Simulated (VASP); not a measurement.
# CuH2CO3 (P2_1/m) in VASP: single point with PBE

Aim: the single point of CuH2CO3 with PBE.

Program: VASP 6.6.1. These are calculated values, not measurements. Logs are shortened: lines on timing, memory, paths and dates and some standing lists are left out, and cuts for length are marked.

### Step 1. The cell of the first run

The structure is monoclinic, space group P2_1/m (No. 11). Conventional cell: a = 3.308 Å, b = 6.030 Å, c = 7.357 Å, α = 90.00°, β = 101.81°, γ = 90.00°. Cu (site symmetry -1) has 6 O at 1.98 to 2.61 Å and 2 H at 2.34 Å within 2.7 Å. Within 1.2 Å of O (site symmetry m) lie 1 H at 0.89 Å. Within 1.7 Å of O (site symmetry 1) lie 1 C at 1.28 Å. C (site symmetry m) has 1 H at 1.09 Å and 2 O at 1.28 Å within 1.5 Å. H (site symmetry m) has 1 C at 1.09 Å within 1.5 Å. Within 1.2 Å of H (site symmetry m) lie 1 O at 0.89 Å.

### Step 2. Single point, PBE

INCAR

```
SYSTEM = CuH2CO3
PREC = Accurate
ENCUT = 520
EDIFF = 1E-6
ISMEAR = -1
SIGMA = 0.1
LREAL = .False.
LASPH = .True.
NELM = 100
ALGO = Fast
ISIF = 2
LWAVE = .False.
LCHARG = .False.
GGA = PE
NBANDS = 48
```

KPOINTS

```
regular mesh
0
Gamma
  7 4 4
  0 0 0
```

POSCAR

```
CuH2CO3
1.0
    3.3075160000      0.0000000000      0.0000000000
    0.0000000000      6.0300690000      0.0000000000
   -1.5052070000      0.0000000000      7.2018640000
Cu O C H
2 6 2 4
Direct
    0.5000000000      0.5000000000      0.5000000000
    0.5000000000      0.0000000000      0.5000000000
    0.1060000000      0.7500000000      0.4409000000
    0.8940000000      0.2500000000      0.5591000000
    0.4246000000      0.4397000000      0.2293000000
    0.5754000000      0.9397000000      0.7707000000
    0.5754000000      0.5603000000      0.7707000000
    0.4246000000      0.0603000000      0.2293000000
    0.4161000000      0.2500000000      0.1517000000
    0.5839000000      0.7500000000      0.8483000000
    0.3997620000      0.2500000000      0.0027050000
    0.6002380000      0.7500000000      0.9972950000
    0.0480000000      0.7500000000      0.3170000000
    0.9520000000      0.2500000000      0.6830000000
```

Potentials or basis: VASP PAW PBE potentials, release 64 (Cu, O, C, H).

Started as:

```bash
> cat potpaw_PBE.64/Cu/POTCAR potpaw_PBE.64/O/POTCAR potpaw_PBE.64/C/POTCAR potpaw_PBE.64/H/POTCAR > POTCAR
> mpirun -np 1 vasp_std > vasp.out
```

OUTCAR:

```text
SYSTEM = CuH2CO3
   PREC = Accurate
   ENCUT = 520
   EDIFF = 1E-6
   ISMEAR = -1
   LREAL = .False.
   LASPH = .True.
   NELM = 100
   ISIF = 2
   GGA = PE

 ion  position               nearest neighbor table
   1  0.500  0.500  0.500-   3 1.98   4 1.98   5 1.99   7 1.99
   2  0.500  0.000  0.500-   3 1.98   4 1.98   6 1.99   8 1.99
   3  0.106  0.750  0.441-  13 0.89   2 1.98   1 1.98
   4  0.894  0.250  0.559-  14 0.89   2 1.98   1 1.98
   5  0.425  0.440  0.229-   9 1.28   1 1.99
   6  0.575  0.940  0.771-  10 1.28   2 1.99
   7  0.575  0.560  0.771-  10 1.28   1 1.99
   8  0.425  0.060  0.229-   9 1.28   2 1.99
   9  0.416  0.250  0.152-  11 1.09   8 1.28   5 1.28
  10  0.584  0.750  0.848-  12 1.09   7 1.28   6 1.28
  11  0.400  0.250  0.003-   9 1.09
  12  0.600  0.750  0.997-  10 1.09
  13  0.048  0.750  0.317-   3 0.89
  14  0.952  0.250  0.683-   4 0.89

  LATTYP: Found a simple monoclinic cell.
 ALAT       =     3.3075160000
 B/A-ratio  =     1.8231412939
 C/A-ratio  =     2.2244726027
 COS(beta)  =    -0.2045819032

  Lattice vectors:

 A1 = (   3.3075160000,   0.0000000000,   0.0000000000)
 A2 = (   0.0000000000,   6.0300690000,   0.0000000000)
 A3 = (  -1.5052070000,   0.0000000000,   7.2018640000)

Analysis of symmetry for initial positions (statically):
=====================================================================
 Subroutine PRICEL returns:
 Original cell was already a primitive cell.

 Routine SETGRP: Setting up the symmetry group for a
 simple monoclinic supercell.

 Subroutine GETGRP returns: Found  4 space group operations
 (whereof  2 operations were pure point group operations)
 out of a pool of  4 trial point group operations.

The static configuration has the point symmetry S_2 .
 The point group associated with its full space group is C_2h.

Analysis of symmetry for dynamics (positions and initial velocities):
=====================================================================
 Subroutine PRICEL returns:
 Original cell was already a primitive cell.

 Routine SETGRP: Setting up the symmetry group for a
 simple monoclinic supercell.

 Subroutine GETGRP returns: Found  4 space group operations
 (whereof  2 operations were pure point group operations)
 out of a pool of  4 trial point group operations.

The dynamic configuration has the point symmetry S_2 .
 The point group associated with its full space group is C_2h.

 Subroutine INISYM returns: Found  4 space group operations
 (whereof  2 operations are pure point group operations),
 and found     1 'primitive' translations

----------------------------------------------------------------------------------------

                                     Primitive cell

  volume of cell :     143.6379

  direct lattice vectors                    reciprocal lattice vectors
     3.307516000  0.000000000  0.000000000     0.302341697  0.000000000  0.063190146
     0.000000000  6.030069000  0.000000000     0.000000000  0.165835582  0.000000000
    -1.505207000  0.000000000  7.201864000     0.000000000  0.000000000  0.138852941

  length of vectors
     3.307516000  6.030069000  7.357478725     0.308874564  0.165835582  0.138852941

  position of ions in fractional coordinates (direct lattice)
     0.500000000  0.500000000  0.500000000
     0.500000000  0.000000000  0.500000000
     0.106000000  0.750000000  0.440900000
     0.894000000  0.250000000  0.559100000
     0.424600000  0.439700000  0.229300000
     0.575400000  0.939700000  0.770700000
     0.575400000  0.560300000  0.770700000
     0.424600000  0.060300000  0.229300000
     0.416100000  0.250000000  0.151700000
     0.583900000  0.750000000  0.848300000
     0.399762000  0.250000000  0.002705000
     0.600238000  0.750000000  0.997295000
     0.048000000  0.750000000  0.317000000
     0.952000000  0.250000000  0.683000000

  ion indices of the primitive-cell ions
   primitive index   ion index
                 1           1
                 2           2
                 3           3
                 4           4
                 5           5
                 6           6
                 7           7
                 8           8
                 9           9
                10          10
                11          11
                12          12
                13          13
                14          14

----------------------------------------------------------------------------------------

 KPOINTS: regular mesh

Automatic generation of k-mesh.
 Grid dimensions read from file:
 generate k-points for:    7    4    4

 Generating k-lattice:

  Cartesian coordinates                     Fractional coordinates (reciprocal lattice)
     0.043191671  0.000000000  0.009027164     0.142857143  0.000000000  0.000000000
     0.000000000  0.041458895  0.000000000     0.000000000  0.250000000  0.000000000
     0.000000000  0.000000000  0.034713235     0.000000000  0.000000000  0.250000000

  Length of vectors
     0.044124938  0.041458895  0.034713235

  Shift w.r.t. Gamma in fractional coordinates (k-lattice)
     0.000000000  0.000000000  0.000000000

 Subroutine IBZKPT returns following result:
 ===========================================

 Found     45 irreducible k-points:

 Following reciprocal coordinates:
            Coordinates               Weight
  0.000000  0.000000  0.000000      1.000000
  0.142857  0.000000  0.000000      2.000000
  0.285714  0.000000 -0.000000      2.000000
  0.428571  0.000000  0.000000      2.000000
  0.000000  0.250000  0.000000      2.000000
  0.142857  0.250000  0.000000      4.000000
[... 16 lines left out ...]
  0.428571  0.250000  0.250000      4.000000
 -0.428571  0.250000  0.250000      4.000000
 [... further k-points ...]
   k-points           NKPTS =     45   k-points in BZ     NKDIM =     45   number of bands    NBANDS=     48
   number of dos      NEDOS =    301   number of ions     NIONS =     14
   total plane-waves  NPLWV =  75264
   dimension x,y,z NGX =    28 NGY =   48 NGZ =   56
   dimension x,y,z NGXF=    56 NGYF=   96 NGZF=  112
   ions per type =               2   6   2   4
   NGX,Y,Z   is equivalent  to a cutoff of  14.07, 13.23, 12.65 a.u.
   NGXF,Y,Z  is equivalent  to a cutoff of  28.15, 26.47, 25.31 a.u.
 SYSTEM =  CuH2CO3
   PREC   = accura    normal or accurate (medium, high low for compatibility)
   ISTART =      0    job   : 0-new  1-cont  2-samecut
   ICHARG =      2    charge: 1-file 2-atom 10-const
   ISPIN  =      1    spin polarized calculation?
   LNONCOLLINEAR =      F non collinear calculations
   LSORBIT =      F    spin-orbit coupling
   LASPH  =      T    aspherical Exc in radial PAW
   ENCUT  =  520.0 eV  38.22 Ry    6.18 a.u.   6.15 11.21 13.68*2*pi/ulx,y,z
   NELM   =    100;   NELMIN=  2; NELMDL= -5     # of ELM steps
   EDIFF  = 0.1E-05   stopping-criterion for ELM
   LREAL  =      F    real-space projection
[... 7 lines left out ...]
   TEBEG  =    0.0;   TEEND  =   0.0 temperature during run
   PSTRESS=    0.0 pullay stress
   NELECT =      70.0000    total number of electrons
   NUPDOWN=      -1.0000    fix difference up-down
   EMIN   =  10.00;   EMAX   =-10.00  energy-range for DOS
   EFERMI =   0.00;   METHOD = LEGACY
   ISMEAR =    -1;   SIGMA  =   0.10  broadening in eV -4-tet -1-fermi 0-gaus
   EFERMI_NEDOS =   21; number of points for ismear=-14 and -15
   IALGO  =     68    algorithm
   IMIX   =      4    mixing-type and parameters
     AMIX     =   0.40;   BMIX     =  1.00
     AMIX_MAG =   1.60;   BMIX_MAG =  1.00
  volume/ion in A,a.u.               =      10.26        69.24
  Fermi-wavevector in a.u.,A,eV,Ry     =   1.288302  2.434538 22.581901  1.659723
  Thomas-Fermi vector in A             =   2.420264
   LORBIT       =      0    0 simple, 1 ext, 2 COOP (PROOUT), +10 PAW based schemes
   GGA     = PE    functional components
   LHFCALC =     F    Hartree Fock is set to
   AEXX    =    0.0000 exact exchange contribution
   IVDW    =     0    specifies the selected vdW correction
   LEPSILON=     F    determine dielectric tensor
   LRPA    =     F    only Hartree local field effects (RPA)
 non-spin polarized calculation
 RMM-DIIS sequential band-by-band and
  energy-cutoff  :      520.00
  volume of cell :      143.64
 maximum number of plane-waves:      3890
 NGX is ok and might be reduce to    28
   NGX = 13   NGY = 23   NGZ = 27

 number of electron      69.9999991 magnetization

 Free energy of the ion-electron system (eV)
  ---------------------------------------------------
  ext. energy  EPLUGINS =         0.00000000
  ---------------------------------------------------
  free energy    TOTEN  =       -79.63858385 eV

  energy without entropy =      -79.39809559  energy(sigma->0) =      -79.51833972

 E-fermi :   1.3906     XC(G=0):  -9.0915

 val. band max:        1.3872481525   @ k =   0.1429   0.0000   0.5000
 cond. band min:       1.3916432596   @ k =   0.2857   0.5000   0.2500
 fundamental gap:      0.0043951071
 Fermi energy:         1.3906313200

 k-point     1 :       0.0000    0.0000    0.0000
  band No.  band energies     occupation
      1     -21.0875      2.00000
      2     -20.9892      2.00000
      3     -19.0777      2.00000
      4     -18.9370      2.00000
      5     -18.8907      2.00000
      6     -18.8581      2.00000
[... 39 lines left out ...]
     46      10.7498      0.00000
     47      11.6386      0.00000
[... 1148 lines left out ...]
     46      10.5833      0.00000
     47      11.5052      0.00000

 [... further k-points ...]

 [bands above 47 left out]

------------------------ aborting loop because EDIFF is reached ----------------------------------------

  FORCE on cell =-STRESS in cart. coord.  units (eV):
  Direction    XX          YY          ZZ          XY          YZ          ZX
  --------------------------------------------------------------------------------------
  -------------------------------------------------------------------------------------
  Total        1.0087795     -1.3954771     11.5559795      0.0000000      0.0000000      0.4846743
  in kB       11.2522057    -15.5655385    128.8985977      0.0000000      0.0000000      5.4061911
  external PRESSURE =      41.5284216 kB  Pullay stress =       0.0000000 kB

 VOLUME and BASIS-vectors are now :
 -----------------------------------------------------------------------------
  energy-cutoff  :      520.00
  volume of cell :      143.64
      direct lattice vectors                 reciprocal lattice vectors
     3.307516000  0.000000000  0.000000000     0.302341697  0.000000000  0.063190146
     0.000000000  6.030069000  0.000000000     0.000000000  0.165835582  0.000000000
    -1.505207000  0.000000000  7.201864000     0.000000000  0.000000000  0.138852941

 POSITION                                       TOTAL-FORCE (eV/Angst)
 -----------------------------------------------------------------------------------
      0.90115      3.01503      3.60093        -0.000000      0.000000      0.000000
      0.90115      0.00000      3.60093        -0.000000      0.000000      0.000000
     -0.31305      4.52255      3.17530         0.211761      0.000000      5.516410
      2.11536      1.50752      4.02656        -0.211761      0.000000     -5.516410
      1.05923      2.65142      1.65139         0.047072     -0.214790     -0.348664
      0.74308      5.66646      5.55048        -0.047072     -0.214790      0.348664
      0.74308      3.37865      5.55048        -0.047072      0.214790      0.348664
      1.05923      0.36361      1.65139         0.047072      0.214790     -0.348664
      1.14792      1.50752      1.09252        -0.226082      0.000000      1.242180
      0.65439      4.52255      6.10934         0.226082      0.000000     -1.242180
      1.31815      1.50752      0.01948         0.106872      0.000000     -0.614124
      0.48416      4.52255      7.18238        -0.106872      0.000000      0.614124
     -0.31839      4.52255      2.28299        -0.172664      0.000000     -5.627650
      2.12070      1.50752      4.91887         0.172664      0.000000      5.627650
 -----------------------------------------------------------------------------------
    total drift:                               -0.000000      0.000000      0.000000

  FREE ENERGIE OF THE ION-ELECTRON SYSTEM (eV)
  ---------------------------------------------------
  free  energy   TOTEN  =       -79.6385838469 eV

  energy  without entropy=      -79.3980955912  energy(sigma->0) =      -79.51833972
```

Wall time 4.8 min (1 thread of Intel Xeon Platinum 8488C (Sapphire Rapids), shared host); peak memory 0.42 GiB.

Results:

```yaml
Free_energy: -79.6386 eV
Pressure: 4.2 GPa
Largest_force: 5.630 eV/Å
Band_gap_on_the_k_mesh: zero (bands 35 and 36 overlap by 0.28 eV)
```

Forces on the atoms (eV/Å):
```
Cu   0.000  0.000  0.000
Cu   0.000  0.000  0.000
O    0.212  0.000  5.516
O   -0.212  0.000 -5.516
O    0.047 -0.215 -0.349
O   -0.047 -0.215  0.349
O   -0.047  0.215  0.349
O    0.047  0.215 -0.349
C   -0.226  0.000  1.242
C    0.226  0.000 -1.242
H    0.107  0.000 -0.614
H   -0.107  0.000  0.614
H   -0.173  0.000 -5.628
H    0.173  0.000  5.628
```

Stress tensor (GPa, compression positive):
```
 1.13  0.00  0.54
 0.00 -1.56  0.00
 0.54  0.00 12.89
```

Levels at points of the mesh, in eV from the Fermi level:
| k point | band 32 | band 33 | band 34 | band 35 | band 36 | band 37 | band 38 | band 39 |
| --- | --- | --- | --- | --- | --- | --- | --- | --- |
| (0.00, 0.00, 0.00) | -1.50 | -1.43 | -1.15 | -0.19 | 0.15 | 3.89 | 4.12 | 4.35 |
| (0.00, 0.50, 0.00) | -1.65 | -1.15 | -1.15 | 0.04 | 0.04 | 4.04 | 4.04 | 4.88 |
| (0.00, 0.00, 0.50) | -1.48 | -1.42 | -1.16 | -0.04 | 0.14 | 3.71 | 3.96 | 4.07 |
| (0.00, 0.50, 0.50) | -1.64 | -1.17 | -1.17 | 0.00 | 0.00 | 4.04 | 4.04 | 4.74 |

Caveat: the cell stands under pressure; forces of over 1 eV/Å act on the atoms, so gaps and moduli don't describe the material at rest. With open d or f shells a metallic result of PBE can be an artefact of self-interaction; +U or a hybrid may open a gap.
